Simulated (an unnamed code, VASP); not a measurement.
Be: VASP beside the unnamed code

```
Be
1.0
     2.29950    0.00000    0.00000
    -1.14975    1.99143    0.00000
     0.00000    0.00000    3.60090
Be
2
Cartesian
  0.0000 1.3276 0.9002
  1.1498 0.6638 2.7007
```

Alike in both runs: task electric field gradients; functional PBE; dispersion D4; k mesh 20 × 20 × 11; occupations fermi-dirac, width 0.05 eV; no spin polarisation.

```csv
,VASP,unnamed code
version,VASP 6.6.1,unnamed code
potentials or method,"VASP PAW PBE potentials, release 64 (Be), cutoff 520 eV","all-electron PAW with datasets made for the crystal, scalar-relativistic"
```

```tsv
	VASP	unnamed code	unnamed code less VASP
gap on the k mesh at the Fermi level (eV)	none	none	-
pressure (GPa)	-6.7	-6.8	-0.16
traceless stress, the component that is largest in VASP (GPa)	-0.04	-0.07	-0.023
```

A gap of «none» marks a metal or a gap that the smearing closes. The unnamed code ran all-electron here, and VASP with PAW potentials.

How long it took:

- unnamed code: 53 s of wall time on 1 thread of an Arm Neoverse V1, started by `dft run input.yaml --threads 1 --pin off --max-ram 2048MiB --backend cpu --events-out ev --progress --plain --runs-dir out`.

Each time is that of a single run on a host shared with other jobs, which can slow it. A run may also have computed things that aren't shown. The unnamed code was a development build. These times show the scale of the cost.
